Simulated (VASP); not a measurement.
# Nd2AlSe3 (P-3m1) in VASP: notebook, part 2 of 2

VASP 6.6.1. Earlier steps stand in the parts before.

## 3. Single point, PBE

This run uses another cell than the first one, of 29.83 Å³/atom.

File INCAR:

```
PREC = Accurate ; ENCUT = 690
EDIFF = 1E-6 ; ISMEAR = 0
SIGMA = 0.1 ; LREAL = F
LASPH = T ; NELM = 300
ALGO = All ; ISIF = 2
LWAVE = F ; LCHARG = F
GGA = PE ; NBANDS = 34
GGA_COMPAT = F ; LMAXMIX = 6
ISEARCH = 1 ; KPAR = 4
```

File KPOINTS:

```
regular mesh
0
Gamma
  6 6 2
```

File POSCAR:

```
Nd2AlSe3
1.0
    5.0504354400      0.0000000000      0.0000000000
   -2.5252177200      4.3738053900      0.0000000000
    0.0000000000      0.0000000000      8.1037912500
Nd Al Se
2 1 3
Direct
    0.3333333300      0.6666666700      0.2557500000
    0.6666666700      0.3333333300      0.7442500000
    0.0000000000      0.0000000000      0.0000000000
    0.3333333300      0.6666666700      0.6460000300
    0.6666666700      0.3333333300      0.3539999700
    0.0000000000      0.0000000000      0.5000000000
```

Potentials or basis: VASP PAW PBE potentials, release 64 (Nd, Al, Se).

Started as:

```sh
cat potpaw_PBE.64/Nd/POTCAR potpaw_PBE.64/Al/POTCAR potpaw_PBE.64/Se/POTCAR > POTCAR
mpirun -np 4 vasp_std > vasp.out
```

OUTCAR:

```text
PREC = Accurate
   ENCUT = 690
   EDIFF = 1E-6
   ISMEAR = 0
   LREAL = F
   LASPH = T
   NELM = 300
   ISIF = 2
   GGA = PE

 ion  position               nearest neighbor table
   1  0.333  0.667  0.256-   5 3.02   5 3.02   5 3.02   4 3.16
   2  0.667  0.333  0.744-   4 3.02   4 3.02   4 3.02   5 3.16
   3  0.000  0.000  0.000-
   4  0.333  0.667  0.646-   2 3.02   2 3.02   2 3.02   1 3.16
   5  0.667  0.333  0.354-   1 3.02   1 3.02   1 3.02   2 3.16
   6  0.000  0.000  0.500-

  LATTYP: Found a hexagonal cell.
[... 711 lines left out ...]
  -------------------------------------------------------------------------------------
  Total       -4.4809408     -4.4809408     -8.5180966      0.0000000      0.0000000      0.0000000
  in kB      -40.1054384    -40.1054384    -76.2388993      0.0000000      0.0000000      0.0000000
  external PRESSURE =     -52.1499254 kB  Pullay stress =       0.0000000 kB

 VOLUME and BASIS-vectors are now :
 -----------------------------------------------------------------------------
  energy-cutoff  :      690.00
  volume of cell :      179.01
      direct lattice vectors                 reciprocal lattice vectors
     5.050435440  0.000000000  0.000000000     0.198002729  0.114316929  0.000000000
    -2.525217720  4.373805390  0.000000000     0.000000000  0.228633858  0.000000000
     0.000000000  0.000000000  8.103791250     0.000000000  0.000000000  0.123399033

 POSITION                                       TOTAL-FORCE (eV/Angst)
 -----------------------------------------------------------------------------------
     -0.00000      2.91587      2.07254         0.000000      0.000000      1.373492
      2.52522      1.45794      6.03125         0.000000      0.000000     -1.373492
      0.00000      0.00000      0.00000        -0.000000      0.000000      0.000000
     -0.00000      2.91587      5.23505        -0.000000      0.000000      1.041698
      2.52522      1.45794      2.86874        -0.000000      0.000000     -1.041698
      0.00000      0.00000      4.05190        -0.000000      0.000000      0.000000
 -----------------------------------------------------------------------------------
    total drift:                               -0.000000      0.000000      0.000000

  FREE ENERGIE OF THE ION-ELECTRON SYSTEM (eV)
  ---------------------------------------------------
  free  energy   TOTEN  =       -27.3603744840 eV

  energy  without entropy=      -27.0725620207  energy(sigma->0) =      -27.21646825
```

stdout:

```text
POSCAR found type information on POSCAR NdAlSe
 POSCAR found :  3 types and       6 ions
 scaLAPACK will be used
 LDA part: xc-table for (Slater+PW92), standard interpolation
 POSCAR, INCAR and KPOINTS ok, starting setup
 FFT: planning ... GRIDC
[... 94 lines left out ...]
 gam= 0.560 trial= 0.148  step=  0.1737 mean=  0.1478
 gam= 2.100 g(H,U,f)=  0.850E-01 0.190E+00 0.152E-01 ort(H,U,f) = 0.828E-02-0.111E-01 0.724E-03
 gam= 2.100 trial= 0.150  step=  0.1624 mean=  0.1504
 gam= 0.565 g(H,U,f)=  0.116E+00 0.460E-01 0.249E-02 ort(H,U,f) =-0.666E-01 0.588E-01 0.402E-02
 gam= 0.565 trial= 0.152  step=  0.1656 mean=  0.1516
 gam= 1.766 g(H,U,f)=  0.109E+00 0.159E+00 0.211E-01 ort(H,U,f) = 0.920E-01-0.755E-01-0.751E-02
 gam= 1.766 trial= 0.153  step=  0.1662 mean=  0.1530
 gam= 0.518 g(H,U,f)=  0.127E+00 0.215E-01 0.189E-02 ort(H,U,f) = 0.185E-
```

It took 15 min on 4 MPI ranks of Intel Xeon Platinum 8488C (Sapphire Rapids), shared host; peak memory 0.59 GiB.

What came out:

- Free energy: -27.3604 eV
- Pressure: -5.2 GPa
- Largest force: 1.373 eV/Å
- Band gap on the k mesh: zero (an odd number of electrons rules out a gap without spin polarisation)

Forces on the atoms (eV/Å):
```
Nd   0.000  0.000  1.373
Nd   0.000  0.000 -1.373
Al   0.000  0.000  0.000
Se   0.000  0.000  1.042
Se   0.000  0.000 -1.042
Se   0.000  0.000  0.000
```

Stress tensor (GPa, compression positive):
```
-4.01  0.00  0.00
 0.00 -4.01  0.00
 0.00  0.00 -7.62
```

Levels at points of the mesh, in eV from the Fermi level:
```
           k point  band 20  band 21  band 22  band 23  band 24  band 25  band 26  band 27
(0.00, 0.00, 0.00)    -0.67    -0.67     0.02     0.04     0.04     0.05     0.05     0.07
(0.50, 0.00, 0.00)    -0.53    -0.36    -0.19    -0.08     0.02     0.02     0.04     0.07
(0.00, 0.00, 0.50)    -0.46    -0.46    -0.22    -0.08    -0.08     0.04     0.07     0.07
(0.50, 0.00, 0.50)    -0.36    -0.31    -0.23    -0.08    -0.07     0.03     0.03     0.06
```

Caveat: the k points lie up to 0.39 Å⁻¹ apart, too coarse for converged energies and pressures of a metal; spin-orbit coupling is left out, which moves the levels of the heavy elements; an odd number of electrons without spin polarisation forces a metal; a magnetic or distorted state may lie lower; the run has no spin polarisation; semilocal functionals describe open f shells poorly, which spoils levels, moments and volumes. Spin polarisation is off, so any magnetic state and its effect on volume and gap are missing.

## 4. Single point, PBE

This run uses another cell than the first one, of 24.07 Å³/atom.

File INCAR:

```
SYSTEM = Nd2AlSe3
ALGO     = All            ! electronic algorithm
EDIFF    = 1E-6           ! SCF threshold, eV
ENCUT    = 690            ! plane-wave cutoff, eV
GGA      = PE             ! functional
GGA_COMPAT= .False.      
ISEARCH  = 1            
ISIF     = 2              ! what is computed and relaxed
ISMEAR   = 0              ! smearing method
KPAR     = 4            
LASPH    = .True.         ! aspherical terms in the spheres
LCHARG   = .False.        ! write CHGCAR
LMAXMIX  = 6              ! l up to which the mixer works
LREAL    = .False.        ! projectors in reciprocal space
LWAVE    = .False.        ! write WAVECAR
NBANDS   = 34             ! bands
NELM     = 300            ! most SCF steps
PREC     = Accurate       ! precision mode
SIGMA    = 0.1            ! smearing width, eV
```

File KPOINTS:

```
k-points
0
Gamma
  6 6 2
  0 0 0
```

File POSCAR:

```
Nd2AlSe3
1.0
    5.1473575070      0.0000000000      0.0000000000
   -2.5736787535      4.4577423634      0.0000000000
    0.0000000000      0.0000000000      6.2945463536
Nd Al Se
2 1 3
Direct
    0.3333333333      0.6666666667      0.2962319298
    0.6666666667      0.3333333333      0.7037680702
    0.0000000000      0.0000000000      0.0000000000
    0.3333333333      0.6666666667      0.7973093777
    0.6666666667      0.3333333333      0.2026906223
    0.0000000000      0.0000000000      0.5000000000
```

Started as:

```sh
cat potpaw_PBE.64/Nd/POTCAR potpaw_PBE.64/Al/POTCAR potpaw_PBE.64/Se/POTCAR > POTCAR
mpirun -np 4 vasp_std > vasp.out
```

Run time: 11 min. Hardware: 4 MPI ranks of Intel Xeon Platinum 8259CL at 2.50GHz (Skylake/Cascade Lake), shared host; peak memory 0.5 GiB.

Results (log left out):

| Quantity | Value |
| --- | --- |
| Free energy | -30.8332 eV |
| Pressure | -2.4 GPa |
| Largest force | 0.184 eV/Å |
| Band gap on the k mesh | zero (an odd number of electrons rules out a gap without spin polarisation) |

Forces on the atoms (eV/Å):
```
Nd   0.000  0.000 -0.184
Nd   0.000  0.000  0.184
Al   0.000  0.000  0.000
Se   0.000  0.000  0.088
Se   0.000  0.000 -0.088
Se   0.000  0.000  0.000
```

Stress tensor (GPa, compression positive):
```
-2.16  0.00  0.00
 0.00 -2.16  0.00
 0.00  0.00 -2.76
```

Levels at points of the mesh, in eV from the Fermi level:
```tsv
k point	band 23	band 24	band 25	band 26	band 27	band 28
(0.00, 0.00, 0.00)	-0.15	0.03	0.04	0.09	0.09	0.10
(0.50, 0.00, 0.00)	-0.05	0.01	0.03	0.06	0.06	0.08
(0.00, 0.00, 0.50)	-0.09	-0.05	-0.01	-0.01	0.10	0.15
(0.50, 0.00, 0.50)	-0.15	-0.03	-0.02	0.01	0.03	0.12
```

Caveat: the k points lie up to 0.50 Å⁻¹ apart, too coarse for converged energies and pressures of a metal; spin-orbit coupling is left out, which moves the levels of the heavy elements; an odd number of electrons without spin polarisation forces a metal; a magnetic or distorted state may lie lower; the run has no spin polarisation; semilocal functionals describe open f shells poorly, which spoils levels, moments and volumes.

## 5. Summary

```tsv
cell	k mesh	gap on the mesh (eV)	pressure (GPa)	largest force (eV/Å)
a = 5.241, b = 5.241, c = 6.019 Å, angles 90.0, 90.0, 120.0°, 6 atoms, atomic positions A	6 × 6 × 4	none	-2.4	0.36
a = 5.050, b = 5.050, c = 8.104 Å, angles 90.0, 90.0, 120.0°, 6 atoms, atomic positions B	6 × 6 × 2	none	-5.2	1.37
a = 5.147, b = 5.147, c = 6.295 Å, angles 90.0, 90.0, 120.0°, 6 atoms, atomic positions C	6 × 6 × 2	none	-2.4	0.18
```

Alike in all rows: task single point; level PBE; potentials or basis VASP PAW PBE potentials, release 64 (Nd, Al, Se); no spin polarisation; cutoff (eV) 690; smearing gaussian 0.1 eV.

Caveats: some runs use coarse meshes; spin-orbit coupling is left out, which moves the levels of the heavy elements; an odd number of electrons without spin polarisation forces a metal; a magnetic or distorted state may lie lower; the run has no spin polarisation; semilocal functionals describe open f shells poorly, which spoils levels, moments and volumes.

Total energies depend on the potentials used, so only differences within one code and one set of settings carry meaning.
